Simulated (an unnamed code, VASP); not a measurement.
## One calculation of KMnF3, two programs

```xyz
5
Lattice="4.3162 0.0000 0.0000 0.0000 4.3162 0.0000 0.0000 0.0000 4.3162" Properties=species:S:1:pos:R:3 pbc="T T T"
K     2.1581    2.1581    2.1581
Mn    0.0000    0.0000    0.0000
F     2.1581    0.0000    0.0000
F     0.0000    2.1581    0.0000
F     0.0000    0.0000    2.1581
```

Alike in both runs: task single point; functional PBEsol; k mesh 8 × 8 × 8; occupations gaussian, width 0.02 eV; collinear spin.

|  | VASP | unnamed code |
| --- | --- | --- |
| version | VASP 6.6.1 | unnamed code |
| potentials or method | VASP PAW PBE potentials, release 64 (K_sv, Mn_pv, F) | scalar-relativistic, plane waves, PAW |
| plane-wave cutoff (eV) | 520 | 420 |
| valence electrons in the cell | 43 | 45 |

```csv
,VASP,unnamed code,unnamed code less VASP
gap on the k mesh at the Fermi level (eV),1.28,1.25,-0.029
least direct gap on the mesh (eV),2.25,2.26,+0.006
pressure (GPa),-5.4,-5.3,+0.08
net moment per atom (μB),1.00,1.00,0.000
size of the moment on the site where the two differ most (μB),4.58,4.22,-0.358
```

VASP's potentials were made for PBE, not for PBEsol. Site moments also hang on the region over which each program counts them. VASP's potentials hold 43 valence electrons a cell and the unnamed code's 45, so a difference there can come from the potentials and not from the codes.

Time and hardware:

- unnamed code: 14 s of wall time on 1 thread of an Arm Neoverse V2, started by `dft run input.yaml --threads 1 --pin off --max-ram 2560MiB --backend cpu --events-out ev --progress --plain --runs-dir out`.

Each run was timed once on a host shared with other jobs, which can slow it. A run may also have computed things that aren't shown. The unnamed code was a development build.
